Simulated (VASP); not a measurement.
A run of VASP 6.6.1:

The input INCAR:

```
SYSTEM = Si2Ni
  PREC = Accurate
  ENCUT = 600
  EDIFF = 1E-7
  ISMEAR = 0
  SIGMA = 0.1
  LREAL = .False.
  LASPH = .True.
  NELM = 80
  ALGO = Normal
  ISIF = 3
  LWAVE = .False.
  LCHARG = .False.
  GGA = PS
  IBRION = 2
  NSW = 70
  EDIFFG = -0.008
  PSTRESS = -10.0
```

KPOINTS

```
Automatic mesh
0
Gamma
  14 14 14
  0 0 0
```

File POSCAR:

```
Si2Ni
1.0
    0.0000000000      2.7045277630      2.7045277630
    2.7045277630      0.0000000000      2.7045277630
    2.7045277630      2.7045277630      0.0000000000
Si Ni
2 1
Direct
    0.2500000000      0.2500000000      0.2500000000
    0.7500000000      0.7500000000      0.7500000000
    0.0000000000      0.0000000000      0.0000000000
```

Potentials or basis: VASP PAW PBE potentials, release 64 (Si, Ni).

Run with:

```console
$ cat potpaw_PBE.64/Si/POTCAR potpaw_PBE.64/Ni/POTCAR > POTCAR
$ mpirun -np 1 vasp_std > vasp.out
```

Hardware: 1 thread of Intel(R) Xeon(R) Platinum 8488C (Sapphire Rapids) (shared host).

Problem. How long does it take, and how much memory?

Solution. Run time: 2.4 min on 1 thread of Intel(R) Xeon(R) Platinum 8488C (Sapphire Rapids), with other jobs on the host, peak memory 0.23 GiB. Counts: scf iterations 32, k points 104, ion steps 3.
